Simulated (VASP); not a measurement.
# LiF (Fm-3m) in VASP: notebook, part 2 of 2

VASP 6.6.1. The steps go on from the part before.

## Step 4: Single point, PBEsol

This run uses another cell than the first one, of 12.85 Å³/atom, 1.596 times its volume.

File INCAR:

```
ALGO     = Normal         # electronic algorithm
EDIFF    = 1E-6           # SCF threshold, eV
ENCUT    = 750            # plane-wave cutoff, eV
GGA      = PS             # functional
GGA_COMPAT= False        
ISIF     = 2              # what is computed and relaxed
ISMEAR   = 0              # smearing method
LASPH    = True           # aspherical terms in the spheres
LCHARG   = True           # write CHGCAR
LELF     = True           # ELF
LREAL    = False          # projectors in reciprocal space
LVHAR    = True         
LWAVE    = False          # write WAVECAR
NBANDS   = 12             # bands
NELM     = 120            # most SCF steps
PREC     = Accurate       # precision mode
SIGMA    = 0.1            # smearing width, eV
```

File KPOINTS:

```
k-points
0
Gamma
  6 6 6
```

File POSCAR:

```
LiF
1.0
    0.0000000000      2.3420185379      2.3420185379
    2.3420185379      0.0000000000      2.3420185379
    2.3420185379      2.3420185379      0.0000000000
Li F
1 1
Direct
    0.0000000000      0.0000000000      0.0000000000
    0.5000000000      0.5000000000      0.5000000000
```

Potentials or basis: VASP PAW PBE potentials, release 64 (Li_sv, F).

Command:

```bash
$ cat potpaw_PBE.64/Li_sv/POTCAR potpaw_PBE.64/F/POTCAR > POTCAR
$ mpirun -np 1 vasp_std > vasp.out
```

OUTCAR:

```text
EDIFF = 1E-6
   ENCUT = 750
   GGA = PS
   ISIF = 2
   ISMEAR = 0
   LASPH = True
   LREAL = False
   NELM = 120
   PREC = Accurate

 ion  position               nearest neighbor table
   1  0.000  0.000  0.000-
   2  0.500  0.500  0.500-

  LATTYP: Found a face centered cubic cell.
 ALAT       =     4.6840370758

  Lattice vectors:

 A1 = (   0.0000000000,   2.3420185379,   2.3420185379)
[... 414 lines left out ...]
     10      15.9212      0.00000
     11      21.8390      0.00000
     12      21.9613      0.00000

------------------------ aborting loop because EDIFF is reached ----------------------------------------

  FORCE on cell =-STRESS in cart. coord.  units (eV):
  Direction    XX          YY          ZZ          XY          YZ          ZX
  --------------------------------------------------------------------------------------
  -------------------------------------------------------------------------------------
  Total       -2.1038705     -2.1038705     -2.1038705     -0.0000000      0.0000000      0.0000000
  in kB     -131.1984221   -131.1984221   -131.1984221     -0.0000000      0.0000000      0.0000000
  external PRESSURE =    -131.1984221 kB  Pullay stress =       0.0000000 kB

 VOLUME and BASIS-vectors are now :
 -----------------------------------------------------------------------------
  energy-cutoff  :      750.00
  volume of cell :       25.69
      direct lattice vectors                 reciprocal lattice vectors
     0.000000000  2.342018538  2.342018538    -0.213491051  0.213491051  0.213491051
     2.342018538  0.000000000  2.342018538     0.213491051 -0.213491051  0.213491051
     2.342018538  2.342018538  0.000000000     0.213491051  0.213491051 -0.213491051

 POSITION                                       TOTAL-FORCE (eV/Angst)
 -----------------------------------------------------------------------------------
      0.00000      0.00000      0.00000         0.000000     -0.000000     -0.000000
      2.34202      2.34202      2.34202        -0.000000      0.000000      0.000000
 -----------------------------------------------------------------------------------
    total drift:                                0.000000      0.000000      0.000000

  FREE ENERGIE OF THE ION-ELECTRON SYSTEM (eV)
  ---------------------------------------------------
  free  energy   TOTEN  =        -9.2860436675 eV

  energy  without entropy=       -9.2860436675  energy(sigma->0) =       -9.28604367
```

Run time: 10 s. Hardware: 1 thread of Intel Xeon Platinum 8259CL at 2.50GHz (Skylake/Cascade Lake), shared host; peak memory 0.16 GiB.

What came out:

- Free energy: -9.2860 eV
- Pressure: -13.1 GPa
- Band gap on the k mesh: 5.92 eV, direct

Levels at points of the mesh, in eV from the valence-band top:
| k point | band 1 | band 2 | band 3 | band 4 | band 5 | band 6 | band 7 | band 8 | band 9 | band 10 |
| --- | --- | --- | --- | --- | --- | --- | --- | --- | --- | --- |
| (0.00, 0.00, 0.00) | -41.64 | -18.94 | 0.00 | 0.00 | 0.00 | 5.92 | 18.54 | 18.54 | 18.54 | 19.93 |
| (0.50, 0.00, 0.00) | -41.63 | -18.77 | -1.44 | -0.12 | -0.12 | 8.55 | 12.01 | 15.37 | 15.37 | 23.03 |
| (0.50, 0.50, 0.00) | -41.63 | -18.70 | -1.57 | -0.51 | -0.51 | 11.08 | 12.67 | 14.04 | 15.47 | 15.47 |

Caveat: the PAW data sets were made with another functional, which shifts forces and pressure a little. Expect the measured gap to be larger: semilocal functionals such as PBEsol lack the derivative discontinuity.

## Step 5: Single point, PBEsol

File INCAR:

```
SYSTEM = LiF
PREC = Accurate
ENCUT = 750
EDIFF = 1E-6
ISMEAR = 0
SIGMA = 0.02
LREAL = .FALSE.
LASPH = .TRUE.
NELM = 120
ALGO = Normal
ISIF = 2
LWAVE = .FALSE.
LCHARG = .TRUE.
GGA = PS
LELF = .TRUE.
LVHAR = .TRUE.
NBANDS = 12
GGA_COMPAT = .FALSE.
```

File KPOINTS:

```
regular mesh
0
G
  10 10 10
  0 0 0
```

File POSCAR:

```
LiF
1.0
    0.0000000000      2.0039158505      2.0039158505
    2.0039158505      0.0000000000      2.0039158505
    2.0039158505      2.0039158505      0.0000000000
Li F
1 1
Direct
    0.0000000000      0.0000000000      0.0000000000
    0.5000000000      0.5000000000      0.5000000000
```

Command:

```bash
$ cat potpaw_PBE.64/Li_sv/POTCAR potpaw_PBE.64/F/POTCAR > POTCAR
$ mpirun -np 1 vasp_std > vasp.out
```

It took 15 s on 1 thread of Intel Xeon Platinum 8259CL at 2.50GHz (Skylake/Cascade Lake), shared host; peak memory 0.15 GiB.

Results (log left out):

* Free energy: -9.8577 eV
* Pressure: -0.4 GPa
* Band gap on the k mesh: 9.04 eV, direct

Levels at points of the mesh, in eV from the valence-band top:
| k point | band 3 | band 4 | band 5 | band 6 | band 7 | band 8 |
| --- | --- | --- | --- | --- | --- | --- |
| (0.00, 0.00, 0.00) | 0.00 | 0.00 | 0.00 | 9.04 | 24.03 | 24.03 |
| (0.50, 0.00, 0.00) | -2.61 | -0.24 | -0.24 | 10.66 | 16.72 | 18.87 |
| (0.50, 0.50, 0.00) | -3.13 | -1.04 | -1.04 | 14.77 | 16.27 | 17.50 |

Caveat: the PAW data sets were made with another functional, which shifts forces and pressure a little. A hybrid or GW would open this gap; PBEsol tends to underestimate it.

## Step 6: Single point, PBEsol

File INCAR:

```
PREC = Accurate
ENCUT = 750
EDIFF = 1E-6
ISMEAR = 0
SIGMA = 0.02
LREAL = False
LASPH = True
NELM = 120
ALGO = Normal
ISIF = 2
LWAVE = False
LCHARG = False
GGA = PS
NBANDS = 12
GGA_COMPAT = False
```

File KPOINTS:

```
regular mesh
0
Gamma
  10 10 10
```

POSCAR is that of step 5.

Potentials or basis: VASP PAW PBE potentials, release 64 (Li_sv, F).

Command:

```bash
$ cat potpaw_PBE.64/Li_sv/POTCAR potpaw_PBE.64/F/POTCAR > POTCAR
$ mpirun -np 1 vasp_std > vasp.out
```

It took 14 s on 1 thread of Intel Xeon Platinum 8259CL at 2.50GHz (Skylake/Cascade Lake), shared host; peak memory 0.15 GiB.

It converged, with:

```
Free energy            : -9.8577 eV
Pressure               : -0.4 GPa
Band gap on the k mesh : 9.04 eV, direct
```

Levels at points of the mesh, in eV from the valence-band top:
```csv
k point,band 3,band 4,band 5,band 6,band 7,band 8
"(0.00, 0.00, 0.00)",0.00,0.00,0.00,9.04,24.03,24.03
"(0.50, 0.00, 0.00)",-2.61,-0.24,-0.24,10.66,16.72,18.87
"(0.50, 0.50, 0.00)",-3.13,-1.04,-1.04,14.77,16.27,17.50
```

Caveat: the PAW data sets were made with another functional, which shifts forces and pressure a little. A k mesh can miss the band edges.

## Step 7: Summary

| task | cell | k mesh | cutoff (eV) | smearing | gap on the mesh (eV) | pressure (GPa) |
| --- | --- | --- | --- | --- | --- | --- |
| single point | a = 2.834 Å, angles 60.0°, 2 atoms | 8 × 8 × 8 | 520 | gaussian 0.1 eV | 9.06 | - |
| relaxation of cell and atoms | relaxed from a = 3.312 Å, angles 60.0°, 2 atoms | 8 × 8 × 8 | 600 | gaussian 0.1 eV | 9.03 | -0.2 |
| single point | a = 3.312 Å, angles 60.0°, 2 atoms | 6 × 6 × 6 | 750 | gaussian 0.1 eV | 5.92 | -13.1 |
| single point | a = 2.834 Å, angles 60.0°, 2 atoms | 10 × 10 × 10 | 750 | gaussian 0.02 eV | 9.04 | -0.4 |

Alike in all rows: level PBEsol; potentials or basis VASP PAW PBE potentials, release 64 (Li_sv, F); no spin polarisation.

Caveats: the PAW data sets were made with another functional, which shifts forces and pressure a little; the cutoff is under 1.25 times the usual one of these potentials, so pressure, stress and relaxed cells hold a basis-set (Pulay) error (some runs); the volume moved by over 15 % at a fixed basis, so the end points are rough (some runs).

Absolute energies hang on the potentials; compare differences alone.
